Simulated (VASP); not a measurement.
# B5Pt (P-62m) in VASP: single point with PBE

Aim: the single point of B5Pt with PBE.

Everything below comes from runs of VASP 6.6.1. Logs are shortened: lines on timing, memory, paths and dates and some standing lists are left out, and cuts for length are marked.

## 1. The cell of the first run

The structure is hexagonal, space group P-62m (No. 189). The conventional cell has a = 5.141 Å, b = 5.141 Å, c = 2.347 Å, α = 90.00°, β = 90.00°, γ = 120.00°. Within 2.6 Å of B (site symmetry -6) lie 8 B at 2.00 to 2.35 Å. Within 2.6 Å of B (site symmetry m2m) lie 6 B at 2.00 to 2.35 Å and 2 Pt at 2.26 Å. Pt (site symmetry -62m) has 12 B at 2.26 to 2.97 Å and 2 Pt at 2.35 Å within 3.0 Å.

The cell was generated, and may not be a known phase.

## 2. Single point, PBE

Input file INCAR:

```
SYSTEM = B5Pt
ALGO = Normal ; EDIFF = 1E-6
ENCUT = 570 ; GGA = PE
GGA_COMPAT = .False. ; ISIF = 2
ISMEAR = 0 ; LASPH = .True.
LCHARG = .False. ; LREAL = .False.
LWAVE = .False. ; NBANDS = 26
NELM = 120 ; PREC = Accurate
SIGMA = 0.1
```

Input file KPOINTS:

```
k-points
0
Gamma
  12 12 16
  0 0 0
```

Input file POSCAR:

```
B5Pt
1.0
    5.1410958864      0.0000000000      0.0000000000
   -2.5705479432      4.4523196409      0.0000000000
    0.0000000000      0.0000000000      2.3466697711
B Pt
5 1
Direct
    0.6666666667      0.3333333333      0.5000000000
    0.3754906520      0.0000000000      0.0000000000
    0.6245093480      0.6245093480      0.0000000000
    0.0000000000      0.3754906520      0.0000000000
    0.3333333333      0.6666666667      0.5000000000
    0.0000000000      0.0000000000      0.5000000000
```

Potentials or basis: VASP PAW PBE potentials, release 64 (B, Pt_sv_GW).

On the command line:

```sh
$ cat potpaw_PBE.64/B/POTCAR potpaw_PBE.64/Pt_sv_GW/POTCAR > POTCAR
$ mpirun -np 1 vasp_std > vasp.out
```

OUTCAR:

```text
SYSTEM = B5Pt
   EDIFF = 1E-6
   ENCUT = 570
   GGA = PE
   ISIF = 2
   ISMEAR = 0
   LASPH = .True.
   LREAL = .False.
   NELM = 120
   PREC = Accurate

 ion  position               nearest neighbor table
   1  0.667  0.333  0.500-   4 2.00   4 2.00   2 2.00   2 2.00   3 2.00   3 2.00
   2  0.375  0.000  0.000-   5 2.00   5 2.00   1 2.00   1 2.00   6 2.26   6 2.26
   3  0.625  0.625  0.000-   1 2.00   1 2.00   5 2.00   5 2.00   6 2.26   6 2.26
   4  0.000  0.375  0.000-   1 2.00   1 2.00   5 2.00   5 2.00   6 2.26   6 2.26
   5  0.333  0.667  0.500-   2 2.00   2 2.00   4 2.00   4 2.00   3 2.00   3 2.00
   6  0.000  0.000  0.500-   3 2.26   4 2.26   3 2.26   4 2.26   2 2.26   2 2.26

  LATTYP: Found a hexagonal cell.
 ALAT       =     5.1410958864
 C/A-ratio  =     0.4564532199

  Lattice vectors:

 A1 = (   5.1410958864,   0.0000000000,   0.0000000000)
 A2 = (  -2.5705479432,   4.4523196409,   0.0000000000)
 A3 = (   0.0000000000,   0.0000000000,   2.3466697711)

Analysis of symmetry for initial positions (statically):
=====================================================================
 Subroutine PRICEL returns:
 Original cell was already a primitive cell.

 Routine SETGRP: Setting up the symmetry group for a
 hexagonal supercell.

 Subroutine GETGRP returns: Found 12 space group operations
 (whereof 12 operations were pure point group operations)
 out of a pool of 24 trial point group operations.

The static configuration has the point symmetry D_3h.

Analysis of symmetry for dynamics (positions and initial velocities):
=====================================================================
 Subroutine PRICEL returns:
 Original cell was already a primitive cell.

 Routine SETGRP: Setting up the symmetry group for a
 hexagonal supercell.

 Subroutine GETGRP returns: Found 12 space group operations
 (whereof 12 operations were pure point group operations)
 out of a pool of 24 trial point group operations.

The dynamic configuration has the point symmetry D_3h.

 Subroutine INISYM returns: Found 12 space group operations
 (whereof 12 operations are pure point group operations),
 and found     1 'primitive' translations

----------------------------------------------------------------------------------------

                                     Primitive cell

  volume of cell :      53.7148

  direct lattice vectors                    reciprocal lattice vectors
     5.141095886  0.000000000  0.000000000     0.194511058  0.112301012  0.000000000
    -2.570547943  4.452319641  0.000000000     0.000000000  0.224602023  0.000000000
     0.000000000  0.000000000  2.346669771     0.000000000  0.000000000  0.426135800

  length of vectors
     5.141095886  5.141095886  2.346669771     0.224602023  0.224602023  0.426135800

  position of ions in fractional coordinates (direct lattice)
     0.666666667  0.333333333  0.500000000
     0.375490652  0.000000000  0.000000000
     0.624509348  0.624509348  0.000000000
     0.000000000  0.375490652  0.000000000
     0.333333333  0.666666667  0.500000000
     0.000000000  0.000000000  0.500000000

  ion indices of the primitive-cell ions
   primitive index   ion index
                 1           1
                 2           2
                 3           3
                 4           4
                 5           5
                 6           6

----------------------------------------------------------------------------------------

 KPOINTS: k-points

Automatic generation of k-mesh.
 Grid dimensions read from file:
 generate k-points for:   12   12   16

 Generating k-lattice:

  Cartesian coordinates                     Fractional coordinates (reciprocal lattice)
     0.016209255  0.009358418  0.000000000     0.083333333  0.000000000  0.000000000
     0.000000000  0.018716835  0.000000000     0.000000000  0.083333333  0.000000000
     0.000000000  0.000000000  0.026633487     0.000000000  0.000000000  0.062500000

  Length of vectors
     0.018716835  0.018716835  0.026633487

  Shift w.r.t. Gamma in fractional coordinates (k-lattice)
     0.000000000  0.000000000  0.000000000

 Subroutine IBZKPT returns following result:
 ===========================================

 Found    171 irreducible k-points:

 Following reciprocal coordinates:
            Coordinates               Weight
  0.000000  0.000000  0.000000      1.000000
  0.083333  0.000000  0.000000      6.000000
  0.166667  0.000000  0.000000      6.000000
  0.250000  0.000000  0.000000      6.000000
  0.333333  0.000000  0.000000      6.000000
  0.416667  0.000000  0.000000      6.000000
[... 16 lines left out ...]
  0.250000  0.000000  0.062500     12.000000
  0.333333  0.000000  0.062500     12.000000
 [... further k-points ...]
   k-points           NKPTS =    171   k-points in BZ     NKDIM =    171   number of bands    NBANDS=     26
   number of dos      NEDOS =    301   number of ions     NIONS =      6
   total plane-waves  NPLWV =  28800
   dimension x,y,z NGX =    40 NGY =   40 NGZ =   18
   dimension x,y,z NGXF=    80 NGYF=   80 NGZF=   36
   ions per type =               5   1
   NGX,Y,Z   is equivalent  to a cutoff of  12.93, 12.93, 12.75 a.u.
   NGXF,Y,Z  is equivalent  to a cutoff of  25.87, 25.87, 25.50 a.u.
 SYSTEM =  B5Pt
   PREC   = accura    normal or accurate (medium, high low for compatibility)
   ISTART =      0    job   : 0-new  1-cont  2-samecut
   ICHARG =      2    charge: 1-file 2-atom 10-const
   ISPIN  =      1    spin polarized calculation?
   LNONCOLLINEAR =      F non collinear calculations
   LSORBIT =      F    spin-orbit coupling
   LASPH  =      T    aspherical Exc in radial PAW
   ENCUT  =  570.0 eV  41.89 Ry    6.47 a.u.  10.01 10.01  4.57*2*pi/ulx,y,z
   NELM   =    120;   NELMIN=  2; NELMDL= -5     # of ELM steps
   EDIFF  = 0.1E-05   stopping-criterion for ELM
   LREAL  =      F    real-space projection
   EDIFFG = 0.1E-04   stopping-criterion for IOM
   NSW    =      0    number of steps for IOM
   IBRION =     -1    ionic relax: 0-MD 1-quasi-New 2-CG
   NFREE  =      0    steps in history (QN), initial steepest desc. (CG)
   ISIF   =      2    stress and relaxation
   ISYM   =      2    0-nonsym 1-usesym 2-fastsym
   POTIM  = 0.5000    time-step for ionic-motion
   TEBEG  =    0.0;   TEEND  =   0.0 temperature during run
   PSTRESS=    0.0 pullay stress
   NELECT =      33.0000    total number of electrons
   NUPDOWN=      -1.0000    fix difference up-down
   EMIN   =  10.00;   EMAX   =-10.00  energy-range for DOS
   EFERMI =   0.00;   METHOD = LEGACY
   ISMEAR =     0;   SIGMA  =   0.10  broadening in eV -4-tet -1-fermi 0-gaus
   EFERMI_NEDOS =   21; number of points for ismear=-14 and -15
   IALGO  =     38    algorithm
   IMIX   =      4    mixing-type and parameters
     AMIX     =   0.40;   BMIX     =  1.00
     AMIX_MAG =   1.60;   BMIX_MAG =  1.00
  volume/ion in A,a.u.               =       8.95        60.41
  Fermi-wavevector in a.u.,A,eV,Ry     =   1.391708  2.629947 26.352462  1.936851
  Thomas-Fermi vector in A             =   2.515521
   LORBIT       =      0    0 simple, 1 ext, 2 COOP (PROOUT), +10 PAW based schemes
   GGA     = PE    functional components
   LHFCALC =     F    Hartree Fock is set to
   AEXX    =    0.0000 exact exchange contribution
   IVDW    =     0    specifies the selected vdW correction
   LEPSILON=     F    determine dielectric tensor
   LRPA    =     F    only Hartree local field effects (RPA)
 non-spin polarized calculation
 Gauss-broadening in eV      SIGMA  =   0.10
  energy-cutoff  :      570.00
  volume of cell :       53.71
 maximum number of plane-waves:      1692
   NGX = 21   NGY = 21   NGZ =  9

 number of electron      33.0000001 magnetization

 Free energy of the ion-electron system (eV)
  ---------------------------------------------------
  ext. energy  EPLUGINS =         0.00000000
  ---------------------------------------------------
  free energy    TOTEN  =       -32.92903826 eV

  energy without entropy =      -32.91646865  energy(sigma->0) =      -32.92275345

 E-fermi :   7.9900     XC(G=0): -12.3483

 val. band max:        7.9864974282   @ k =   0.2500   0.1667   0.4375
 cond. band min:       7.9959146729   @ k =   0.2500   0.0833   0.1875
 fundamental gap:      0.0094172447
 Fermi energy:         7.9900370484

 k-point     1 :       0.0000    0.0000    0.0000
  band No.  band energies     occupation
      1     -91.6815      2.00000
      2     -45.8004      2.00000
      3     -45.8004      2.00000
      4     -45.4211      2.00000
      5      -6.6680      2.00000
      6      -1.7541      2.00000
[... 18 lines left out ...]
     25      16.6136      0.00000
     26      17.4307      0.00000

 k-point     2 :       0.0833    0.0000    0.0000
  band No.  band energies     occupation
      1     -91.6818      2.00000
      2     -45.8007      2.00000
      3     -45.8006      2.00000
      4     -45.4214      2.00000
      5      -6.6225      2.00000
      6      -2.3540      2.00000
[... 18 lines left out ...]
     25      16.8875      0.00000
     26      17.4763      0.00000

 k-point     3 :       0.1667    0.0000    0.0000
  band No.  band energies     occupation
      1     -91.6819      2.00000
      2     -45.8009      2.00000
      3     -45.8007      2.00000
      4     -45.4214      2.00000
      5      -6.4872      2.00000
      6      -2.9393      2.00000
[... 18 lines left out ...]
     25      17.4699      0.00000
     26      17.5082      0.00000

 k-point     4 :       0.2500    0.0000    0.0000
  band No.  band energies     occupation
      1     -91.6822      2.00000
      2     -45.8011      2.00000
      3     -45.8009      2.00000
      4     -45.4216      2.00000
      5      -6.2652      2.00000
      6      -3.5052      2.00000
[... 18 lines left out ...]
     25      17.6652      0.00000
     26      18.2308      0.00000

 k-point     5 :       0.3333    0.0000    0.0000
  band No.  band energies     occupation
      1     -91.6822      2.00000
      2     -45.8012      2.00000
      3     -45.8009      2.00000
      4     -45.4215      2.00000
      5      -5.9634      2.00000
      6      -4.0534      2.00000
[... 18 lines left out ...]
     25      18.1727      0.00000
     26      18.5484      0.00000

 k-point     6 :       0.4167    0.0000    0.0000
  band No.  band energies     occupation
      1     -91.6821      2.00000
      2     -45.8012      2.00000
      3     -45.8007      2.00000
      4     -45.4214      2.00000
      5      -5.5983      2.00000
      6      -4.5687      2.00000
[... 427 lines left out ...]
 k-point    21 :       0.0833    0.0000    0.0625
  band No.  band energies     occupation
      1     -91.6778      2.00000
      2     -45.7950      2.00000
      3     -45.7949      2.00000
      4     -45.4759      2.00000
      5      -6.5282      2.00000
      6      -2.2774      2.00000
[... 18 lines left out ...]
     25      16.9327      0.00000
     26      17.5200      0.00000

 k-point    22 :       0.1667    0.0000    0.0625
  band No.  band energies     occupation
      1     -91.6780      2.00000
      2     -45.7952      2.00000
      3     -45.7951      2.00000
      4     -45.4759      2.00000
      5      -6.3935      2.00000
      6      -2.8605      2.00000
[... 18 lines left out ...]
     25      17.5128      0.00000
     26      17.5704      0.00000

 k-point    23 :       0.2500    0.0000    0.0625
  band No.  band energies     occupation
      1     -91.6780      2.00000
      2     -45.7952      2.00000
      3     -45.7951      2.00000
      4     -45.4759      2.00000
      5      -6.1728      2.00000
      6      -3.4238      2.00000
[... 18 lines left out ...]
     25      17.3080      0.00000
     26      18.2359      0.00000

 k-point    24 :       0.3333    0.0000    0.0625
  band No.  band energies     occupation
      1     -91.6781      2.00000
      2     -45.7954      2.00000
      3     -45.7951      2.00000
      4     -45.4759      2.00000
      5      -5.8729      2.00000
      6      -3.9684      2.00000
[... 18 lines left out ...]
     25      17.6452      0.00000
     26      18.5761      0.00000

 [... further k-points ...]

------------------------ aborting loop because EDIFF is reached ----------------------------------------

  FORCE on cell =-STRESS in cart. coord.  units (eV):
  Direction    XX          YY          ZZ          XY          YZ          ZX
  --------------------------------------------------------------------------------------
  -------------------------------------------------------------------------------------
  Total       -0.1476248     -0.1476248     -0.1631043      0.0000000     -0.0000000      0.0000000
  in kB       -4.4032759     -4.4032759     -4.8649916      0.0000000     -0.0000000      0.0000000
  external PRESSURE =      -4.5571811 kB  Pullay stress =       0.0000000 kB

 VOLUME and BASIS-vectors are now :
 -----------------------------------------------------------------------------
  energy-cutoff  :      570.00
  volume of cell :       53.71
      direct lattice vectors                 reciprocal lattice vectors
     5.141095886  0.000000000  0.000000000     0.194511058  0.112301012  0.000000000
    -2.570547943  4.452319641  0.000000000     0.000000000  0.224602023  0.000000000
     0.000000000  0.000000000  2.346669771     0.000000000  0.000000000  0.426135800

 POSITION                                       TOTAL-FORCE (eV/Angst)
 -----------------------------------------------------------------------------------
      2.57055      1.48411      1.17333         0.000000     -0.000000      0.000000
      1.93043      0.00000      0.00000         0.003903     -0.000000      0.000000
      1.60533      2.78052      0.00000        -0.001952     -0.003380      0.000000
     -0.96522      1.67180      0.00000        -0.001952      0.003380      0.000000
     -0.00000      2.96821      1.17333         0.000000     -0.000000      0.000000
      0.00000      0.00000      1.17333         0.000000     -0.000000      0.000000
 -----------------------------------------------------------------------------------
    total drift:                               -0.000000     -0.000000      0.000000

  FREE ENERGIE OF THE ION-ELECTRON SYSTEM (eV)
  ---------------------------------------------------
  free  energy   TOTEN  =       -32.9290382569 eV

  energy  without entropy=      -32.9164686476  energy(sigma->0) =      -32.92275345
```

Wall time 1.9 min (1 thread of Intel Xeon 6975P-C (Granite Rapids), shared host); peak memory 0.37 GiB.

Results:

```yaml
Free_energy: -32.9290 eV
Pressure: -0.5 GPa
Largest_force: 0.004 eV/Å
Band_gap_on_the_k_mesh: zero (an odd number of electrons rules out a gap without spin polarisation)
```

Forces on the atoms (eV/Å):
```
B    0.000  0.000  0.000
B    0.004  0.000  0.000
B   -0.002 -0.003  0.000
B   -0.002  0.003  0.000
B    0.000  0.000  0.000
Pt   0.000  0.000  0.000
```

Caveat: spin-orbit coupling is left out, which moves the levels of the heavy elements; an odd number of electrons without spin polarisation forces a metal; a magnetic or distorted state may lie lower.
